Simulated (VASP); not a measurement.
Input of a VASP 6.6.1 run:

INCAR

```
SYSTEM = Al2O3
ALGO = Normal
EDIFF = 1E-6
ENCUT = 600
GGA = CA
GGA_COMPAT = .FALSE.
ISIF = 2
ISMEAR = 0
LASPH = .TRUE.
LCHARG = .FALSE.
LREAL = .FALSE.
LWAVE = .FALSE.
NBANDS = 20
NELM = 120
PREC = Accurate
SIGMA = 0.05
```

Contents of KPOINTS:

```
k-points
0
G
  12 12 4
  0 0 0
```

The input POSCAR:

```
Al2O3
1.0
    2.9626459622      0.0000000000      0.0000000000
   -1.4813229811      2.5657266656      0.0000000000
    0.0000000000      0.0000000000      7.3548745137
Al O
2 3
Direct
    0.0370729486      0.0262736158      0.2705937162
   -0.0067870812     -0.0087731619      0.7215716678
    0.3432684783      0.6685497436      0.1997124611
    0.6633290390      0.3151717900      0.8073756577
   -0.0368833847     -0.0012219875      0.5007464972
```

Potentials or basis: VASP PAW LDA potentials, release 64 (Al, O).

Run with:

```sh
$ cat potpaw_LDA.64/Al/POTCAR potpaw_LDA.64/O/POTCAR > POTCAR
$ mpirun -np 1 vasp_std > vasp.out
```

Problem. Estimate the largest force.

Solution. 2.000 eV/Å.

Problem. Predict the band gap on the k mesh.

Solution. 2.43 eV, direct.

Forces on the atoms (eV/Å):
```
Al  -0.603 -1.178  1.499
Al   0.460 -0.348  1.434
O    0.493  1.141 -0.663
O   -0.431  0.363 -0.281
O    0.082  0.022 -1.989
```

Caveat: the cell differs from its parent crystal (atoms moved at random); forces of over 1 eV/Å act on the atoms, so gaps and moduli don't describe the material at rest. A k mesh can miss the band edges.

The LDA single point behind this (5 atoms in its input) took 7.5 min (wall time) on one MPI rank of Intel Xeon 8259CL. The host was shared, so the time is rough.
